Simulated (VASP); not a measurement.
Set up this calculation in VASP 6.6.1, as the native input.

* Task: relaxation of the atoms
* Functional: PBEsol
* Potentials or basis: VASP PAW PBE potentials, release 64 (O, Zn)
* Cutoff: 520 eV
* k mesh: 9 × 9 × 1
* Occupations: gaussian, width 0.05 eV
* Spin: no spin polarisation
* Dipole correction: yes
* Further INCAR settings: ALGO = Normal; EDIFF = 1e-06; IBRION = 2; EDIFFG = -0.02; NSW = 80

The structure of ZnO lies in POSCAR:

```
ZnO
1.0
    3.2300563402      0.0000000000      0.0000000000
   -1.6150281701      2.7973108462      0.0000000000
    0.0000000000      0.0000000000     28.6666317632
O Zn
6 6
Direct
    0.3333333333      0.6666666667      0.2616282255
    0.6666666667      0.3333333333      0.3525730768
    0.3333333333      0.6666666667      0.4435179280
    0.6666666667      0.3333333333      0.5344627792
    0.3333333333      0.6666666667      0.6254076305
    0.6666666667      0.3333333333      0.7163524817
    0.6666666667      0.3333333333      0.2836475183
    0.3333333333      0.6666666667      0.3745923695
    0.6666666667      0.3333333333      0.4655372208
    0.3333333333      0.6666666667      0.5564820720
    0.6666666667      0.3333333333      0.6474269232
    0.3333333333      0.6666666667      0.7383717745
```

These files were run (other wordings do the same):

INCAR

```
PREC = Accurate ; ENCUT = 520
EDIFF = 1E-6 ; ISMEAR = 0
SIGMA = 0.05 ; LREAL = False
LASPH = True ; NELM = 60
ALGO = Normal ; ISIF = 2
LWAVE = False ; LCHARG = False
LDIPOL = True ; IDIPOL = 3
DIPOL = 0.5 0.5 0.500 ; GGA = PS
IBRION = 2 ; NSW = 80
EDIFFG = -0.02 ; KPAR = 4
```

KPOINTS

```
Automatic mesh
0
Gamma
  9 9 1
```

Potentials or basis: VASP PAW PBE potentials, release 64 (O, Zn).

Launch:

```bash
$ cat potpaw_PBE.64/O/POTCAR potpaw_PBE.64/Zn/POTCAR > POTCAR
$ mpirun -np 4 vasp_std > vasp.out
```

It gave:

```
Energy gained by relaxing    : 30.5 meV/atom
Ionic steps                  : 24
Largest force after relaxing : 0.019 eV/Å
Band gap on the k mesh       : zero (bands 54 and 55 overlap by 0.50 eV)
```

Caveat: the PAW data sets were made with another functional, which shifts forces and pressure a little.

Wall time 30 min on 4 MPI ranks on Intel(R) Xeon(R) Platinum 8259CL CPU @ 2.50GHz (Skylake/Cascade Lake) (shared host), peak memory 0.46 GiB a rank.
